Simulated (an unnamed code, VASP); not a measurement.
Two plane-wave programs on NbPbI

```
CELL_PARAMETERS angstrom
5.55668 0.00000 0.00000
-2.77834 4.81223 0.00000
0.00000 0.00000 6.13806
ATOMIC_POSITIONS crystal
Nb 0.00000 0.00000 0.00000
Nb 0.00000 0.00000 0.50000
Pb 0.33333 0.66667 0.75000
Pb 0.66667 0.33333 0.25000
I 0.33333 0.66667 0.25000
I 0.66667 0.33333 0.75000
```

Alike in both runs: functional PBE; k mesh 12 × 12 × 6; occupations gaussian, width 0.1 eV; no spin polarisation.

The unnamed code relaxed the structure, and its values are those at the end. VASP's run is a single point on that final structure, the one shown.

|  | VASP | unnamed code |
| --- | --- | --- |
| version | VASP 6.6.1 | unnamed code |
| potentials or method | VASP PAW PBE potentials, release 64 (Nb_sv, Pb_d, I) | scalar-relativistic, plane waves, PAW |
| plane-wave cutoff (eV) | 520 | 420 |
| valence electrons in the cell | 68 | 88 |

```tsv
	VASP	unnamed code	unnamed code less VASP
gap on the k mesh at the Fermi level (eV)	none	none	-
pressure (GPa)	-0.1	0.0	+0.08
```

A gap of «none» marks a metal or a gap that the smearing closes. VASP's potentials hold 68 valence electrons a cell and the unnamed code's 88, so a difference there can come from the potentials and not from the codes.

Spin-orbit coupling is off throughout.

How long it took:

- unnamed code: 152 s of wall time on 1 thread of an AMD EPYC 9R45 (Zen 5), started by `dft run input.yaml --threads 1 --pin off --max-ram 2560MiB --backend cpu --events-out ev --progress --plain --runs-dir out`.

Each run was timed once on a shared host, so it is rough. The unnamed code's time covers its whole relaxation, of 13 steps. The unnamed code was a development build.
